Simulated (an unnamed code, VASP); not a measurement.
## Ga in VASP and in the unnamed code

```
CELL_PARAMETERS angstrom
1.42040 -3.98202 0.00000
1.42040 3.98202 0.00000
0.00000 0.00000 3.10529
ATOMIC_POSITIONS crystal
Ga 0.86700 0.13300 0.25000
Ga 0.13300 0.86700 0.75000
```

Change from the starting cell: volume scaled by 0.94, crystal datasets.

Alike in both runs: task electric field gradients; functional LDA; k mesh 12 × 12 × 10; occupations fermi-dirac, width 0.08 eV; no spin polarisation.

```csv
,VASP,unnamed code
version,VASP 6.6.1,unnamed code
potentials or method,"VASP PAW LDA potentials, release 64 (Ga_d), cutoff 520 eV","all-electron PAW with datasets made for the crystal, scalar-relativistic"
```

```csv
,VASP,unnamed code,unnamed code less VASP
pressure (GPa),-0.5,-0.6,-0.08
"traceless stress, the component that is largest in VASP (GPa)",-2.58,-2.58,0.000
rms of the force components (eV/Å),0.124,0.122,-0.0020
size of Vzz on the site where it differs most (V/Å²),29.0,29.6,+0.62
```

LDA's correlation is that of Perdew and Zunger in VASP and of Perdew and Wang (1992) in the unnamed code. Atom by atom the forces differ by 0.002 eV/Å (rms over components). The unnamed code ran all-electron here, and VASP with PAW potentials. The unnamed code's warnings: printed levels off.

How long it took:

|  | VASP | unnamed code |
| --- | --- | --- |
| wall time | not given | 46 s |
| run on | 1 core | 1 thread |
| processor | Intel Xeon Platinum 8259CL (Skylake/Cascade Lake) | Intel Xeon Platinum 8488C (Sapphire Rapids) |
| launch command | `mpirun -np 1 vasp_std > vasp.out` | `dft run input.yaml --threads 1 --pin off --max-ram 3072MiB --backend cpu --events-out ev --progress --plain --runs-dir out` |

Each time is that of a single run on a shared host, so it is rough. A time includes anything else that the run computed. The unnamed code was a development build.
